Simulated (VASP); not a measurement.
# Ag (Fm-3m) in VASP: further runs

The runs below take Ag through relaxation of cell and atoms, single point, with PBEsol.

Everything below comes from runs of VASP 6.6.1. Logs are shortened: lines on timing, memory, paths and dates and some standing lists are left out, and cuts for length are marked.

### Step 1. The cell of the first run

Symmetry: Fm-3m, No. 225, cubic system. The conventional cell has a = 4.085 Å, b = 4.085 Å, c = 4.085 Å, α = 90.00°, β = 90.00°, γ = 90.00°. Ag (site symmetry m-3m) has 12 Ag at 2.89 Å within 3.8 Å.

### Step 2. Relaxation of cell and atoms, PBEsol

INCAR reads:

```
PREC = Accurate
ENCUT = 500
EDIFF = 1E-7
ISMEAR = -1
SIGMA = 0.05
LREAL = False
LASPH = True
NELM = 120
ALGO = Normal
ISIF = 3
LWAVE = False
LCHARG = False
GGA = PS
IBRION = 2
NSW = 60
EDIFFG = -0.02
GGA_COMPAT = False
NELMIN = 4
```

KPOINTS reads:

```
Automatic mesh
0
Gamma
  11 11 11
```

POSCAR reads:

```
Ag
1.0
    0.0000000000      2.0427500000      2.0427500000
    2.0427500000      0.0000000000      2.0427500000
    2.0427500000      2.0427500000      0.0000000000
Ag
1
Direct
    0.0000000000      0.0000000000      0.0000000000
```

Potentials or basis: VASP PAW PBE potentials, release 64 (Ag).

Run with:

```sh
cat potpaw_PBE.64/Ag/POTCAR > POTCAR
mpirun -np 1 vasp_std > vasp.out
```

OUTCAR:

```text
PREC = Accurate
   ENCUT = 500
   EDIFF = 1E-7
   ISMEAR = -1
   LREAL = False
   LASPH = True
   NELM = 120
   ISIF = 3
   GGA = PS
   IBRION = 2
   NSW = 60
   EDIFFG = -0.02
   NELMIN = 4

 ion  position               nearest neighbor table
   1  0.000  0.000  0.000-

  LATTYP: Found a face centered cubic cell.
 ALAT       =     4.0855000000

  Lattice vectors:

 A1 = (   0.0000000000,   2.0427500000,   2.0427500000)
 A2 = (   2.0427500000,   0.0000000000,   2.0427500000)
 A3 = (   2.0427500000,   2.0427500000,   0.0000000000)

Analysis of symmetry for initial positions (statically):
=====================================================================
 Subroutine PRICEL returns:
 Original cell was already a primitive cell.

 Routine SETGRP: Setting up the symmetry group for a
 face centered cubic supercell.

 Subroutine GETGRP returns: Found 48 space group operations
 (whereof 48 operations were pure point group operations)
 out of a pool of 48 trial point group operations.

The static configuration has the point symmetry O_h .

Analysis of symmetry for dynamics (positions and initial velocities):
=====================================================================
 Subroutine PRICEL returns:
 Original cell was already a primitive cell.

 Routine SETGRP: Setting up the symmetry group for a
 face centered cubic supercell.

 Subroutine GETGRP returns: Found 48 space group operations
 (whereof 48 operations were pure point group operations)
 out of a pool of 48 trial point group operations.

The dynamic configuration has the point symmetry O_h .

 Subroutine INISYM returns: Found 48 space group operations
 (whereof 48 operations are pure point group operations),
 and found     1 'primitive' translations

----------------------------------------------------------------------------------------

                                     Primitive cell

  volume of cell :      17.0481

  direct lattice vectors                    reciprocal lattice vectors
     0.000000000  2.042750000  2.042750000    -0.244768082  0.244768082  0.244768082
     2.042750000  0.000000000  2.042750000     0.244768082 -0.244768082  0.244768082
     2.042750000  2.042750000  0.000000000     0.244768082  0.244768082 -0.244768082

  length of vectors
     2.888884755  2.888884755  2.888884755     0.423950755  0.423950755  0.423950755

[... 87 lines left out ...]
   TEBEG  =    0.0;   TEEND  =   0.0 temperature during run
   PSTRESS=    0.0 pullay stress
   NELECT =      11.0000    total number of electrons
   NUPDOWN=      -1.0000    fix difference up-down
   EMIN   =  10.00;   EMAX   =-10.00  energy-range for DOS
   EFERMI =   0.00;   METHOD = LEGACY
   ISMEAR =    -1;   SIGMA  =   0.05  broadening in eV -4-tet -1-fermi 0-gaus
   EFERMI_NEDOS =   21; number of points for ismear=-14 and -15
   IALGO  =     38    algorithm
   IMIX   =      4    mixing-type and parameters
     AMIX     =   0.40;   BMIX     =  1.00
     AMIX_MAG =   1.60;   BMIX_MAG =  1.00
  volume/ion in A,a.u.               =      17.05       115.05
  Fermi-wavevector in a.u.,A,eV,Ry     =   1.414644  2.673290 27.228221  2.001218
  Thomas-Fermi vector in A             =   2.536165
   LORBIT       =      0    0 simple, 1 ext, 2 COOP (PROOUT), +10 PAW based schemes
   GGA     = PS    functional components
   LHFCALC =     F    Hartree Fock is set to
   AEXX    =    0.0000 exact exchange contribution
   IVDW    =     0    specifies the selected vdW correction
   LEPSILON=     F    determine dielectric tensor
   LRPA    =     F    only Hartree local field effects (RPA)
 conjugate gradient relaxation of ions
 non-spin polarized calculation
  energy-cutoff  :      500.00
  volume of cell :       17.05
 maximum number of plane-waves:       444
 NGX is ok and might be reduce to    24

--------------------------------------- Ionic step        1  -------------------------------------------

 number of electron      10.9999999 magnetization

 Free energy of the ion-electron system (eV)
  ---------------------------------------------------
  ext. energy  EPLUGINS =         0.00000000
  ---------------------------------------------------
  free energy    TOTEN  =        -3.30966509 eV

  energy without entropy =       -3.30700949  energy(sigma->0) =       -3.30833729

------------------------ aborting loop because EDIFF is reached ----------------------------------------

  FORCE on cell =-STRESS in cart. coord.  units (eV):
  Direction    XX          YY          ZZ          XY          YZ          ZX
  --------------------------------------------------------------------------------------
  -------------------------------------------------------------------------------------
  Total       -0.3237058     -0.3237058     -0.3237058      0.0000000     -0.0000000      0.0000000
  in kB      -30.4218376    -30.4218376    -30.4218376      0.0000000     -0.0000000      0.0000000
  external PRESSURE =     -30.4218376 kB  Pullay stress =       0.0000000 kB
[... 57 lines left out ...]
--------------------------------------- Ionic step        3  -------------------------------------------

 number of electron      11.0000001 magnetization

 Free energy of the ion-electron system (eV)
  ---------------------------------------------------
  ext. energy  EPLUGINS =         0.00000000
  ---------------------------------------------------
  free energy    TOTEN  =        -3.31425369 eV

  energy without entropy =       -3.31203784  energy(sigma->0) =       -3.31314577

 E-fermi :   8.8146     XC(G=0): -12.5808

 val. band max:        8.7537593836   @ k =  -0.4545   0.0909   0.0000
 cond. band min:       8.8751816850   @ k =   0.4545   0.3636   0.0000
 fundamental gap:      0.1214223014
 Fermi energy:         8.8146196384

 k-point     1 :       0.0000    0.0000    0.0000
  band No.  band energies     occupation
      1       0.5850      2.00000
      2       3.7430      2.00000
      3       3.7430      2.00000
      4       3.7430      2.00000
      5       4.8420      2.00000
      6       4.8420      2.00000
      7      24.6680      0.00000
      8      28.4055      0.00000
      9      28.4055      0.00000
[... 265 lines left out ...]
 k-point    24 :      -0.1818    0.1818    0.0000
  band No.  band energies     occupation
      1       2.6933      2.00000
      2       3.3119      2.00000
      3       3.9569      2.00000
      4       4.3903      2.00000
      5       4.4260      2.00000
      6       6.0058      2.00000
      7      20.7222      0.00000
      8      21.1630      0.00000
      9      27.4166      0.00000

 [... further k-points ...]
[... 5 lines left out ...]
  --------------------------------------------------------------------------------------
  -------------------------------------------------------------------------------------
  Total       -0.0002803     -0.0002803     -0.0002803      0.0000000     -0.0000000      0.0000000
  in kB       -0.0270824     -0.0270824     -0.0270824      0.0000000     -0.0000000      0.0000000
  external PRESSURE =      -0.0270824 kB  Pullay stress =       0.0000000 kB
[... 16 lines left out ...]
  FREE ENERGIE OF THE ION-ELECTRON SYSTEM (eV)
  ---------------------------------------------------
  free  energy   TOTEN  =        -3.3142536905 eV

  energy  without entropy=       -3.3120378443  energy(sigma->0) =       -3.31314577

 reached required accuracy - stopping structural energy minimisation
```

CONTCAR:

```text
Ag
   1.00000000000000
    -0.0000000000000000    2.0239424395531755    2.0239424395531755
     2.0239424395531755   -0.0000000000000000    2.0239424395531755
     2.0239424395531755    2.0239424395531755    0.0000000000000000
  Ag
     1
Direct
     0.0000000000000000    0.0000000000000000    0.0000000000000000

  0.00000000E+00  0.00000000E+00  0.00000000E+00
```

Wall time 16 s (1 thread of Intel Xeon (Emerald Rapids), shared host); peak memory 0.15 GiB.

What came out:

```
Free energy                           : -3.3143 eV
Relaxed volume                        : 16.58 Å³/atom
Relaxed cell                          : a = 2.862 Å, b = 2.862 Å, c = 2.862 Å, α = 60.00°, β = 60.00°, γ = 60.00°
Space group after relaxing (to 0.1 Å) : Fm-3m (No. 225)
Energy gained by relaxing             : 4.6 meV/atom
Ionic steps                           : 3
Pressure after relaxing               : 0.0 GPa
Band gap on the k mesh                : zero (an odd number of electrons rules out a gap without spin polarisation)
```

Step by step:
```tsv
step	energy change (eV)	largest force (eV/Å)	pressure (GPa)	volume (Å³)
1	0.0000	0.0000	-3.04	17.05
2	-0.0022	0.0000	2.46	16.26
3	-0.0046	0.0000	0.00	16.58
```

Final structure:
```
CELL_PARAMETERS angstrom
0.00000 2.02394 2.02394
2.02394 0.00000 2.02394
2.02394 2.02394 0.00000
ATOMIC_POSITIONS crystal
Ag 0.00000 0.00000 0.00000
```

Levels at points of the mesh, in eV from the Fermi level:
```
           k point  band 4  band 5  band 6  band 7  band 8  band 9
(0.00, 0.00, 0.00)   -5.07   -3.97   -3.97   15.85   19.59   19.59
```

Caveat: the PAW data sets were made with another functional, which shifts forces and pressure a little.

### Step 3. Single point, PBEsol

This run uses another cell than the first one, of 16.61 Å³/atom.

INCAR reads:

```
SYSTEM = Ag
PREC = Accurate
ENCUT = 500
EDIFF = 1E-6
ISMEAR = -1
SIGMA = 0.05
LREAL = .False.
LASPH = .True.
NELM = 120
ALGO = Normal
ISIF = 2
LWAVE = .False.
LCHARG = .False.
GGA = PS
NBANDS = 12
GGA_COMPAT = .False.
```

KPOINTS reads:

```
regular mesh
0
Gamma
  11 11 11
  0 0 0
```

POSCAR reads:

```
Ag
1.0
    0.0000000000      2.0251286412      2.0251286412
    2.0251286412      0.0000000000      2.0251286412
    2.0251286412      2.0251286412      0.0000000000
Ag
1
Direct
    0.0000000000      0.0000000000      0.0000000000
```

Potentials or basis: VASP PAW PBE potentials, release 64 (Ag).

Run with:

```sh
cat potpaw_PBE.64/Ag/POTCAR > POTCAR
mpirun -np 1 vasp_std > vasp.out
```

OUTCAR:

```text
SYSTEM = Ag
   PREC = Accurate
   ENCUT = 500
   EDIFF = 1E-6
   ISMEAR = -1
   LREAL = .False.
   LASPH = .True.
   NELM = 120
   ISIF = 2
   GGA = PS

 ion  position               nearest neighbor table
   1  0.000  0.000  0.000-

  LATTYP: Found a face centered cubic cell.
 ALAT       =     4.0502572824

  Lattice vectors:

 A1 = (   0.0000000000,   2.0251286412,   2.0251286412)
 A2 = (   2.0251286412,   0.0000000000,   2.0251286412)
 A3 = (   2.0251286412,   2.0251286412,   0.0000000000)

Analysis of symmetry for initial positions (statically):
=====================================================================
 Subroutine PRICEL returns:
 Original cell was already a primitive cell.

 Routine SETGRP: Setting up the symmetry group for a
 face centered cubic supercell.

 Subroutine GETGRP returns: Found 48 space group operations
 (whereof 48 operations were pure point group operations)
 out of a pool of 48 trial point group operations.

The static configuration has the point symmetry O_h .

Analysis of symmetry for dynamics (positions and initial velocities):
=====================================================================
 Subroutine PRICEL returns:
[... 160 lines left out ...]
 Fermi energy:         8.7906641759

 k-point     1 :       0.0000    0.0000    0.0000
  band No.  band energies     occupation
      1       0.5732      2.00000
      2       3.7245      2.00000
      3       3.7245      2.00000
      4       3.7245      2.00000
      5       4.8201      2.00000
      6       4.8201      2.00000
      7      24.6393      0.00000
      8      28.3664      0.00000
      9      28.3664      0.00000
     10      28.3664      0.00000
     11      33.2541      0.00000
     12      34.5513      0.00000
[... 331 lines left out ...]
 k-point    24 :      -0.1818    0.1818    0.0000
  band No.  band energies     occupation
      1       2.6784      2.00000
      2       3.2950      2.00000
      3       3.9382      2.00000
      4       4.3700      2.00000
      5       4.4056      2.00000
      6       5.9816      2.00000
      7      20.6837      0.00000
      8      21.1228      0.00000
      9      27.3783      0.00000
     10      29.1707      0.00000
     11      30.0187      0.00000
     12      33.6202      0.00000

 [... further k-points ...]
[... 5 lines left out ...]
  --------------------------------------------------------------------------------------
  -------------------------------------------------------------------------------------
  Total       -0.0197935     -0.0197935     -0.0197935      0.0000000      0.0000000     -0.0000000
  in kB       -1.9091778     -1.9091778     -1.9091778      0.0000000      0.0000000     -0.0000000
  external PRESSURE =      -1.9091778 kB  Pullay stress =       0.0000000 kB

 VOLUME and BASIS-vectors are now :
 -----------------------------------------------------------------------------
  energy-cutoff  :      500.00
  volume of cell :       16.61
      direct lattice vectors                 reciprocal lattice vectors
     0.000000000  2.025128641  2.025128641    -0.246897896  0.246897896  0.246897896
     2.025128641  0.000000000  2.025128641     0.246897896 -0.246897896  0.246897896
     2.025128641  2.025128641  0.000000000     0.246897896  0.246897896 -0.246897896

 POSITION                                       TOTAL-FORCE (eV/Angst)
 -----------------------------------------------------------------------------------
      0.00000      0.00000      0.00000         0.000000     -0.000000      0.000000
 -----------------------------------------------------------------------------------
    total drift:                                0.000000      0.000000      0.000000

  FREE ENERGIE OF THE ION-ELECTRON SYSTEM (eV)
  ---------------------------------------------------
  free  energy   TOTEN  =        -3.3140409316 eV

  energy  without entropy=       -3.3118009127  energy(sigma->0) =       -3.31292092
```

stdout:

```text
POSCAR found type information on POSCAR Ag
 POSCAR found :  1 types and       1 ions
 scaLAPACK will be used
 -----------------------------------------------------------------------------
|                                                                             |
|                                                                             |
|     You enforced a specific xc type in the INCAR file but a different       |
|     I HOPE YOU KNOW WHAT YOU ARE DOING!                                     |
|                                                                             |
 -----------------------------------------------------------------------------

 LDA part: xc-table for (Slater+PW92), standard interpolation
 POSCAR, INCAR and KPOINTS ok, starting setup
 FFT: planning ... GRIDC
 FFT: planning ... GRID_SOFT
 FFT: planning ... GRID
 WAVECAR not read
 entering main loop
```

Wall time 9.1 s (1 thread of Intel Xeon 8481C, shared host); peak memory 0.14 GiB.

Results:

```yaml
Free_energy: -3.3140 eV
Pressure: -0.2 GPa
Band_gap_on_the_k_mesh: zero (an odd number of electrons rules out a gap without spin polarisation)
```

Levels at points of the mesh, in eV from the Fermi level:
```csv
k point,band 2,band 3,band 4,band 5,band 6,band 7,band 8,band 9,band 10,band 11
"(0.00, 0.00, 0.00)",-5.07,-5.07,-5.07,-3.97,-3.97,15.85,19.58,19.58,19.58,24.46
```

Caveat: the PAW data sets were made with another functional, which shifts forces and pressure a little.

The gap in the log of VASP goes by the Fermi energy; the results here count the filled bands.